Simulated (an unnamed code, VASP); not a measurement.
## One calculation of NaI, two programs

```
CELL_PARAMETERS angstrom
0.00000 3.16513 3.26202
3.16513 0.00000 3.26202
3.16513 3.16513 0.00000
ATOMIC_POSITIONS crystal
Na 0.00000 0.00000 0.00000
I 0.50000 0.50000 0.50000
```

Change from the starting cell: epitaxial_xy strain -2.0%.

Alike in both runs: task single point; functional HSE06; k mesh 6 × 6 × 6; no spin polarisation.

```csv
,VASP,unnamed code
version,VASP 6.6.1,unnamed code
potentials or method,"VASP PAW PBE potentials, release 64 (Na_pv, I)","plane waves, PAW"
plane-wave cutoff (eV),520,420
occupations,"gaussian, width 0.01 eV",fixed
valence electrons in the cell,14,26
```

|  | VASP | unnamed code | unnamed code less VASP |
| --- | --- | --- | --- |
| gap on the k mesh at the Fermi level (eV) | 4.74 | 4.76 | +0.024 |
| pressure (GPa) | 0.8 | 0.8 | -0.01 |
| traceless stress, the component that is largest in VASP (GPa) | -0.58 | -0.58 | +0.002 |

VASP's potentials hold 14 valence electrons a cell and the unnamed code's 26, so a difference there can come from the potentials and not from the codes. The unnamed code's warnings: stress exchange threshold loose, stress scf threshold loose.

Neither program's run includes spin-orbit coupling.

Run times:

- unnamed code: 67 s of wall time on 2 threads of an Arm Neoverse V2, started by `dft run input.yaml --threads 2 --pin off --max-ram 2211MiB --backend cpu --events-out ev --progress --plain --runs-dir out`.

Each time is that of a single run on a host shared with other jobs, which can slow it. A time includes anything else that the run computed. The unnamed code was a development build.
